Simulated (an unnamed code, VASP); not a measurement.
**Hg: VASP beside the unnamed code**

INCAR

```
SYSTEM = Hg
PREC = Accurate ; ENCUT = 550
EDIFF = 1E-7 ; ISMEAR = -1
SIGMA = 0.1 ; LREAL = .False.
LASPH = .True. ; NELM = 120
ALGO = Normal ; ISIF = 3
LWAVE = .False. ; LCHARG = .False.
GGA = RP ; IBRION = 2
NSW = 80 ; EDIFFG = -0.01
GGA_COMPAT = .False. ; NELMIN = 4
```

File KPOINTS:

```
regular mesh
0
Gamma
  9 9 9
  0 0 0
```

File POSCAR:

```
Hg
1.0
    0.0000000000      3.1463715427      3.1463715427
    3.1463715427      0.0000000000      3.1463715427
    3.1463715427      3.1463715427      0.0000000000
Hg
2
Direct
    0.1250000000      0.1250000000      0.1250000000
    0.8750000000      0.8750000000      0.8750000000
```

Input for the unnamed code:

```yaml
crystal:
  lattice:
    - [0.0, 3.1463715427, 3.1463715427]
    - [3.1463715427, 0.0, 3.1463715427]
    - [3.1463715427, 3.1463715427, 0.0]
  atoms:
    - { symbol: Hg, position: [0.125, 0.125, 0.125] }
    - { symbol: Hg, position: [0.875, 0.875, 0.875] }
hamiltonian:
  xc: rpbe
  pseudopotentials:
    kind: paw
    paw:
      Hg: "pseudopotentials/Hg.paw"
basis:
  ecutwfc: 420
  fft_grid_basis: typed
kpoints:
  mp_grid: { grid: [9, 9, 9], shift: [0, 0, 0] }
magnetization:
  spin_polarized: false
scf:
  occupations: { method: fermi_dirac, width: 0.1 }
relax:
  max_steps: 60
  f_tol: 0.01
  cell: {}
output:
  write_density: true
  write_potential: true
  elf: true
  volumetric_format: npy
```

Alike in both runs: task relaxation of cell and atoms; functional RPBE; k mesh 9 × 9 × 9; occupations fermi-dirac, width 0.1 eV; no spin polarisation.

|  | VASP | unnamed code |
| --- | --- | --- |
| version | VASP 6.6.1 | unnamed code |
| potentials or method | VASP PAW PBE potentials, release 64 (Hg_sv_GW) | plane waves (420 eV) with PAW, scalar-relativistic |
| plane-wave cutoff (eV) | 550 | 420 |
| valence electrons in the cell | 40 | 40 |

```tsv
	VASP	unnamed code	unnamed code less VASP
relaxed volume (Å³/atom)	45.97	133.41	+87.444
relaxed length of the cell vector where the two differ most in proportion (Å)	5.066	7.226	+2.1602
```

VASP's potentials were made for PBE, not for RPBE. One of these differences is far larger than is usual between the two programs; its cause wasn't traced. The unnamed code's warnings: xc potential rough in thin density.

Spin-orbit coupling is off throughout. Noted on VASP's run: the volume moved by over 15 %.
